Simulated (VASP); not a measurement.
# Te (P6_3/mmc) in VASP: notebook

Runs on Te. Level: PBE. Tasks: single point.

Everything below comes from runs of VASP 6.6.1. Logs are shortened: lines on timing, memory, paths and dates and some standing lists are left out, and cuts for length are marked.

## Step 1: The cell of the first run

It takes space group P6_3/mmc (No. 194, hexagonal). The conventional cell has a = 3.847 Å, b = 3.847 Å, c = 4.422 Å, α = 90.00°, β = 90.00°, γ = 120.00°. Te (site symmetry -6m2) has 12 Te at 3.13 to 3.85 Å within 4.1 Å.

This isn't the form of Te at room conditions, which is trigonal, of chains.

## Step 2: Single point, PBE (28.33 Å³/atom)

Input file INCAR:

```
SYSTEM = Te
PREC = Accurate ; ENCUT = 520
EDIFF = 1E-6 ; ISMEAR = -1
SIGMA = 0.1 ; LREAL = .FALSE.
LASPH = .TRUE. ; NELM = 80
ALGO = Normal ; ISIF = 2
LWAVE = .FALSE. ; LCHARG = .FALSE.
GGA = PE ; NBANDS = 13
```

Input file KPOINTS:

```
regular mesh
0
G
  14 14 8
  0 0 0
```

Input file POSCAR:

```
Te
1.0
    3.8465146135      0.0000000000      0.0000000000
   -1.9232573068      3.3311793714      0.0000000000
    0.0000000000      0.0000000000      4.4215376603
Te
2
Direct
    0.3333333333      0.6666666667      0.2500000000
    0.6666666667      0.3333333333      0.7500000000
```

Potentials or basis: VASP PAW PBE potentials, release 64 (Te).

Launch:

```bash
$ cat potpaw_PBE.64/Te/POTCAR > POTCAR
$ mpirun -np 1 vasp_std > vasp.out
```

OUTCAR:

```text
SYSTEM = Te
   PREC = Accurate
   ENCUT = 520
   EDIFF = 1E-6
   ISMEAR = -1
   LREAL = .FALSE.
   LASPH = .TRUE.
   NELM = 80
   ISIF = 2
   GGA = PE

 ion  position               nearest neighbor table
   1  0.333  0.667  0.250-   2 3.13   2 3.13   2 3.13   2 3.13   2 3.13   2 3.13
   2  0.667  0.333  0.750-   1 3.13   1 3.13   1 3.13   1 3.13   1 3.13   1 3.13

  LATTYP: Found a hexagonal cell.
 ALAT       =     3.8465146135
 C/A-ratio  =     1.1494919699

  Lattice vectors:

 A1 = (   3.8465146135,   0.0000000000,   0.0000000000)
 A2 = (  -1.9232573068,   3.3311793714,   0.0000000000)
 A3 = (   0.0000000000,   0.0000000000,   4.4215376603)

Analysis of symmetry for initial positions (statically):
=====================================================================
 Subroutine PRICEL returns:
 Original cell was already a primitive cell.

 Routine SETGRP: Setting up the symmetry group for a
 hexagonal supercell.

 Subroutine GETGRP returns: Found 24 space group operations
 (whereof 12 operations were pure point group operations)
 out of a pool of 24 trial point group operations.

The static configuration has the point symmetry D_3d.
 The point group associated with its full space group is D_6h.

Analysis of symmetry for dynamics (positions and initial velocities):
=====================================================================
 Subroutine PRICEL returns:
 Original cell was already a primitive cell.

 Routine SETGRP: Setting up the symmetry group for a
 hexagonal supercell.

 Subroutine GETGRP returns: Found 24 space group operations
 (whereof 12 operations were pure point group operations)
 out of a pool of 24 trial point group operations.

The dynamic configuration has the point symmetry D_3d.
 The point group associated with its full space group is D_6h.

 Subroutine INISYM returns: Found 24 space group operations
 (whereof 12 operations are pure point group operations),
 and found     1 'primitive' translations

----------------------------------------------------------------------------------------

                                     Primitive cell

  volume of cell :      56.6551

  direct lattice vectors                    reciprocal lattice vectors
     3.846514614  0.000000000  0.000000000     0.259975614  0.150096991  0.000000000
    -1.923257307  3.331179371  0.000000000     0.000000000  0.300193982  0.000000000
     0.000000000  0.000000000  4.421537660     0.000000000  0.000000000  0.226165664

  length of vectors
     3.846514614  3.846514614  4.421537660     0.300193982  0.300193982  0.226165664

  position of ions in fractional coordinates (direct lattice)
     0.333333333  0.666666667  0.250000000
     0.666666667  0.333333333  0.750000000

  ion indices of the primitive-cell ions
   primitive index   ion index
                 1           1
                 2           2

----------------------------------------------------------------------------------------

 KPOINTS: regular mesh

Automatic generation of k-mesh.
 Grid dimensions read from file:
 generate k-points for:   14   14    8

 Generating k-lattice:

  Cartesian coordinates                     Fractional coordinates (reciprocal lattice)
     0.018569687  0.010721214  0.000000000     0.071428571  0.000000000  0.000000000
     0.000000000  0.021442427  0.000000000     0.000000000  0.071428571  0.000000000
     0.000000000  0.000000000  0.028270708     0.000000000  0.000000000  0.125000000

  Length of vectors
     0.021442427  0.021442427  0.028270708

  Shift w.r.t. Gamma in fractional coordinates (k-lattice)
     0.000000000  0.000000000  0.000000000

 Subroutine IBZKPT returns following result:
 ===========================================

 Found    120 irreducible k-points:

 Following reciprocal coordinates:
            Coordinates               Weight
  0.000000  0.000000  0.000000      1.000000
  0.071429  0.000000  0.000000      6.000000
  0.142857  0.000000  0.000000      6.000000
  0.214286  0.000000  0.000000      6.000000
  0.285714  0.000000  0.000000      6.000000
  0.357143  0.000000  0.000000      6.000000
[... 16 lines left out ...]
  0.285714  0.285714  0.000000      6.000000
  0.357143  0.285714  0.000000      6.000000
 [... further k-points ...]
   k-points           NKPTS =    120   k-points in BZ     NKDIM =    120   number of bands    NBANDS=     13
   number of dos      NEDOS =    301   number of ions     NIONS =      2
   total plane-waves  NPLWV =  32400
   dimension x,y,z NGX =    30 NGY =   30 NGZ =   36
   dimension x,y,z NGXF=    60 NGYF=   60 NGZF=   72
   ions per type =               2
   NGX,Y,Z   is equivalent  to a cutoff of  12.97, 12.97, 13.54 a.u.
   NGXF,Y,Z  is equivalent  to a cutoff of  25.93, 25.93, 27.07 a.u.
 SYSTEM =  Te
   PREC   = accura    normal or accurate (medium, high low for compatibility)
   ISTART =      0    job   : 0-new  1-cont  2-samecut
   ICHARG =      2    charge: 1-file 2-atom 10-const
   ISPIN  =      1    spin polarized calculation?
   LNONCOLLINEAR =      F non collinear calculations
   LSORBIT =      F    spin-orbit coupling
   LASPH  =      T    aspherical Exc in radial PAW
   ENCUT  =  520.0 eV  38.22 Ry    6.18 a.u.   7.15  7.15  8.22*2*pi/ulx,y,z
   NELM   =     80;   NELMIN=  2; NELMDL= -5     # of ELM steps
   EDIFF  = 0.1E-05   stopping-criterion for ELM
   LREAL  =      F    real-space projection
   EDIFFG = 0.1E-04   stopping-criterion for IOM
   NSW    =      0    number of steps for IOM
   IBRION =     -1    ionic relax: 0-MD 1-quasi-New 2-CG
   NFREE  =      0    steps in history (QN), initial steepest desc. (CG)
   ISIF   =      2    stress and relaxation
   ISYM   =      2    0-nonsym 1-usesym 2-fastsym
   POTIM  = 0.5000    time-step for ionic-motion
   TEBEG  =    0.0;   TEEND  =   0.0 temperature during run
   PSTRESS=    0.0 pullay stress
   NELECT =      12.0000    total number of electrons
   NUPDOWN=      -1.0000    fix difference up-down
   EMIN   =  10.00;   EMAX   =-10.00  energy-range for DOS
   EFERMI =   0.00;   METHOD = LEGACY
   ISMEAR =    -1;   SIGMA  =   0.10  broadening in eV -4-tet -1-fermi 0-gaus
   EFERMI_NEDOS =   21; number of points for ismear=-14 and -15
   IALGO  =     38    algorithm
   IMIX   =      4    mixing-type and parameters
     AMIX     =   0.40;   BMIX     =  1.00
     AMIX_MAG =   1.60;   BMIX_MAG =  1.00
  volume/ion in A,a.u.               =      28.33       191.16
  Fermi-wavevector in a.u.,A,eV,Ry     =   0.975863  1.844114 12.956954  0.952309
  Thomas-Fermi vector in A             =   2.106437
   LORBIT       =      0    0 simple, 1 ext, 2 COOP (PROOUT), +10 PAW based schemes
   GGA     = PE    functional components
   LHFCALC =     F    Hartree Fock is set to
   AEXX    =    0.0000 exact exchange contribution
   IVDW    =     0    specifies the selected vdW correction
   LEPSILON=     F    determine dielectric tensor
   LRPA    =     F    only Hartree local field effects (RPA)
 non-spin polarized calculation
  energy-cutoff  :      520.00
  volume of cell :       56.66
 maximum number of plane-waves:      1548
 NGX is ok and might be reduce to    30

 number of electron      11.9999999 magnetization

 Free energy of the ion-electron system (eV)
  ---------------------------------------------------
  ext. energy  EPLUGINS =         0.00000000
  ---------------------------------------------------
  free energy    TOTEN  =        -5.86901554 eV

  energy without entropy =       -5.83032520  energy(sigma->0) =       -5.84967037

 E-fermi :   8.1364     XC(G=0): -10.0061

 val. band max:        8.1252447269   @ k =   0.2143   0.2143   0.2500
 cond. band min:       8.1578032908   @ k =   0.2143   0.0000   0.0000
 fundamental gap:      0.0325585639
 Fermi energy:         8.1364008137

 k-point     1 :       0.0000    0.0000    0.0000
  band No.  band energies     occupation
      1      -6.2431      2.00000
      2      -0.5787      2.00000
      3       2.7990      2.00000
      4       6.5691      2.00000
      5       6.5691      2.00000
      6       9.3462      0.00001
      7       9.3462      0.00001
      8      11.3093      0.00000
      9      12.0715      0.00000
     10      14.3703      0.00000
     11      16.1842      0.00000
     12      16.1842      0.00000
     13      17.4915      0.00000

 k-point     2 :       0.0714    0.0000    0.0000
  band No.  band energies     occupation
      1      -6.1849      2.00000
      2      -0.6091      2.00000
      3       2.8629      2.00000
      4       6.2530      2.00000
      5       6.4189      2.00000
      6       9.1727      0.00006
      7       9.4939      0.00000
      8      11.6275      0.00000
      9      11.7959      0.00000
     10      14.5480      0.00000
     11      16.0125      0.00000
     12      16.1518      0.00000
     13      17.2952      0.00000

 k-point     3 :       0.1429    0.0000    0.0000
  band No.  band energies     occupation
      1      -6.0118      2.00000
      2      -0.7156      2.00000
      3       3.0530      2.00000
      4       5.5728      2.00000
      5       6.0692      2.00000
      6       8.7154      0.00610
      7       9.8158      0.00000
      8      11.0993      0.00000
      9      12.3434      0.00000
     10      14.3501      0.00000
     11      16.1787      0.00000
     12      16.5840      0.00000
     13      16.8974      0.00000
[... 305 lines left out ...]
 k-point    23 :       0.2857    0.2857    0.0000
  band No.  band energies     occupation
      1      -3.8559      2.00000
      2      -2.7520      2.00000
      3       2.6777      2.00000
      4       5.4696      2.00000
      5       5.7814      2.00000
      6       6.8630      1.99999
      7       6.9735      1.99998
      8       8.8442      0.00169
      9      12.9081      0.00000
     10      14.3135      0.00000
     11      14.7033      0.00000
     12      17.6041      0.00000
     13      20.7952      0.00000

 k-point    24 :       0.3571    0.2857    0.0000
  band No.  band energies     occupation
      1      -3.5294      2.00000
      2      -3.0694      2.00000
      3       2.5350      2.00000
      4       5.8571      2.00000
      5       6.1331      2.00000
      6       6.4470      2.00000
      7       6.6317      2.00000
      8       8.7224      0.00569
      9      12.7610      0.00000
     10      14.3985      0.00000
     11      15.9193      0.00000
     12      16.1208      0.00000
     13      20.9618      0.00000

 [... further k-points ...]

------------------------ aborting loop because EDIFF is reached ----------------------------------------

  FORCE on cell =-STRESS in cart. coord.  units (eV):
  Direction    XX          YY          ZZ          XY          YZ          ZX
  --------------------------------------------------------------------------------------
  -------------------------------------------------------------------------------------
  Total        1.7258844      1.7258844      1.7271883     -0.0000000     -0.0000000      0.0000000
  in kB       48.8071605     48.8071606     48.8440340     -0.0000000     -0.0000000      0.0000000
  external PRESSURE =      48.8194517 kB  Pullay stress =       0.0000000 kB

 VOLUME and BASIS-vectors are now :
 -----------------------------------------------------------------------------
  energy-cutoff  :      520.00
  volume of cell :       56.66
      direct lattice vectors                 reciprocal lattice vectors
     3.846514614  0.000000000  0.000000000     0.259975614  0.150096991  0.000000000
    -1.923257307  3.331179371  0.000000000     0.000000000  0.300193982  0.000000000
     0.000000000  0.000000000  4.421537660     0.000000000  0.000000000  0.226165664

 POSITION                                       TOTAL-FORCE (eV/Angst)
 -----------------------------------------------------------------------------------
     -0.00000      2.22079      1.10538         0.000000     -0.000000      0.000000
      1.92326      1.11039      3.31615        -0.000000      0.000000      0.000000
 -----------------------------------------------------------------------------------
    total drift:                                0.000000     -0.000000      0.000000

  FREE ENERGIE OF THE ION-ELECTRON SYSTEM (eV)
  ---------------------------------------------------
  free  energy   TOTEN  =        -5.8690155411 eV

  energy  without entropy=       -5.8303251969  energy(sigma->0) =       -5.84967037
```

It took 52 s on 1 thread of Intel Xeon 8481C, shared host; peak memory 0.22 GiB.

Results:

| Quantity | Value |
| --- | --- |
| Free energy | -5.8690 eV |
| Pressure | 4.9 GPa |
| Band gap on the k mesh | zero (bands 6 and 7 overlap by 2.71 eV) |

Caveat: the cell stands under pressure; spin-orbit coupling is left out, which moves the levels of the heavy elements.

(Part 1 of 2 ends here.)

The gap in the log of VASP goes by the Fermi energy; the results here count the filled bands.